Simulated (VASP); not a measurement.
Write the native input for VASP 6.6.1 that does the following.

* Task: single point
* Functional: PBE
* Potentials or basis: VASP PAW PBE potentials, release 64 (Mn_sv, O)
* Cutoff: 700 eV
* k mesh: 5 × 5 × 7
* Occupations: gaussian, width 0.1 eV
* Spin: collinear spin, antiferromagnetic start
* Starting moments: [4.5, -4.5, 0.0, 0.0, 0.0, 0.0] μB
* Hubbard terms: Mn d U = 6.3 eV
* Dipole correction: no
* Further INCAR settings: ALGO = Normal; EDIFF = 1e-06; NBANDS = 40

The structure of MnO2 lies in POSCAR:

```
MnO2
1.0
    4.3983000000      0.0000000000      0.0000000000
    0.0000000000      4.3983000000      0.0000000000
    0.0000000000      0.0000000000      2.8730000000
Mn O
2 4
Direct
    0.0000000000      0.0000000000      0.0000000000
    0.5000000000      0.5000000000      0.5000000000
    0.3051500000      0.3051500000      0.0000000000
    0.1948500000      0.8051500000      0.5000000000
    0.6948500000      0.6948500000      0.0000000000
    0.8051500000      0.1948500000      0.5000000000
```

One way to write it, as run:

INCAR

```
SYSTEM = MnO2
PREC = Accurate ; ENCUT = 700
EDIFF = 1E-6 ; ISMEAR = 0
SIGMA = 0.1 ; LREAL = .FALSE.
LASPH = .TRUE. ; NELM = 200
ALGO = Normal ; ISIF = 2
LWAVE = .FALSE. ; LCHARG = .FALSE.
ISPIN = 2 ; MAGMOM = 4.5 -4.5 0 0 0 0
LORBIT = 11 ; LMAXMIX = 4
LDAU = .TRUE. ; LDAUTYPE = 2
LDAUL = 2 -1 ; LDAUU = 6.3 0
LDAUJ = 0 0 ; LDAUPRINT = 1
GGA = PE ; NBANDS = 40
GGA_COMPAT = .FALSE.
```

KPOINTS

```
Automatic mesh
0
G
  5 5 7
  0 0 0
```

Potentials or basis: VASP PAW PBE potentials, release 64 (Mn_sv, O).

Launch:

```bash
$ cat potpaw_PBE.64/Mn_sv/POTCAR potpaw_PBE.64/O/POTCAR > POTCAR
$ mpirun -np 1 vasp_std > vasp.out
```

Results of the run:

| Item | Value |
| --- | --- |
| Pressure | 10.8 GPa |
| Largest force | 0.115 eV/Å |
| Band gap on the k mesh | 0.45 eV |
| Net moment | 0.00 μB per cell |
| Site moments | Mn +3.03, -3.03; O +0.00, -0.00 (each value once) μB |
| Valence electrons inside the program's atomic spheres | Mn 12.68; O 5.07 |

Caveat: the stress differs along the axes, from 9 to 14 GPa.

Wall time 4 min on 1 thread of Intel(R) Xeon(R) Platinum 8375C CPU @ 2.90GHz (Ice Lake), on a shared host, peak memory 0.3 GiB.
